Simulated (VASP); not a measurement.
## TaBiO: relaxation of cell and atoms with PBE

TaBiO:

```
Ta Bi O
1.0
     3.40000    0.00000    0.00000
    -1.70000    2.94449    0.00000
     0.00000    0.00000    5.90000
Ta Bi O
1 1 1
Direct
  0.00000 0.00000 0.00000
  0.33333 0.66667 0.33000
  0.66667 0.33333 0.84000
```

```
Program                : VASP 6.6.1
Task                   : relaxation of cell and atoms
Functional             : PBE
Potentials or basis    : VASP PAW PBE potentials, release 64 (Ta_pv, Bi_d, O)
Cutoff                 : 600 eV
k mesh                 : 5 × 5 × 3
Occupations            : gaussian, width 0.15 eV
Spin                   : no spin polarisation
Dipole correction      : no
Further INCAR settings : ALGO = Normal; EDIFF = 1e-07; IBRION = 2; EDIFFG = -0.08; NSW = 36; ISIF = 3
```

* Relaxed volume: 19.90 Å³/atom
* Relaxed cell: a = 3.198 Å, b = 3.198 Å, c = 6.739 Å, α = 90.00°, β = 90.00°, γ = 120.00°
* Space group after relaxing (to 0.1 Å): P3m1 (No. 156)
* Energy gained by relaxing: 279.8 meV/atom
* Ionic steps: 12
* Pressure after relaxing: 0.1 GPa
* Largest force after relaxing: 0.071 eV/Å
* Band gap on the k mesh: zero (bands 16 and 17 overlap by 0.95 eV)

Forces on the atoms (eV/Å):
```
Ta   0.000  0.000 -0.019
Bi   0.000  0.000 -0.052
O    0.000  0.000  0.071
```

The path:
```csv
step,energy change (eV),largest force (eV/Å),pressure (GPa),volume (Å³)
1,0.0000,4.0057,6.78,59.07
2,-0.3693,0.8166,-9.34,66.32
3,-0.4903,0.0749,-5.50,63.33
4,-0.6185,1.7703,5.44,58.74
5,-0.6459,1.2508,1.84,59.93
6,-0.7770,1.3237,2.01,59.54
7,-0.7934,1.2688,2.21,59.32
8,-0.7869,1.0147,-4.69,61.47
9,-0.8313,0.3504,-1.38,60.33
10,-0.8376,0.1283,0.80,59.28
11,-0.8387,0.0870,0.17,59.57
12,-0.8393,0.0712,0.06,59.69
```

Final structure:
```yaml
crystal:
  lattice:
    - [3.19806, 0.00000, 0.00000]
    - [-1.59903, 2.76960, 0.00000]
    - [0.00000, 0.00000, 6.73917]
  atoms:
    - { symbol: Ta, position: [0.00000, 0.00000, 0.98726] }
    - { symbol: Bi, position: [0.33333, 0.66667, 0.35046] }
    - { symbol: O, position: [0.66667, 0.33333, 0.83228] }
```

Levels at points of the mesh, in eV from the Fermi level:
```csv
k point,band 13,band 14,band 15,band 16,band 17,band 18,band 19,band 20
"(0.00, 0.00, 0.00)",-5.86,-3.79,-0.38,0.63,0.63,2.13,2.92,2.92
```

Wall time 3 min on 1 thread of Intel Xeon 8481C, with other jobs on the host, peak memory 0.21 GiB.

Caveat: the k points lie up to 0.45 Å⁻¹ apart in the final cell, too coarse for converged energies and pressures of a metal; spin-orbit coupling is left out, which moves the levels of the heavy elements; the relaxation stopped at a loose force limit of 0.08 eV/Å, so its end isn't a converged minimum.
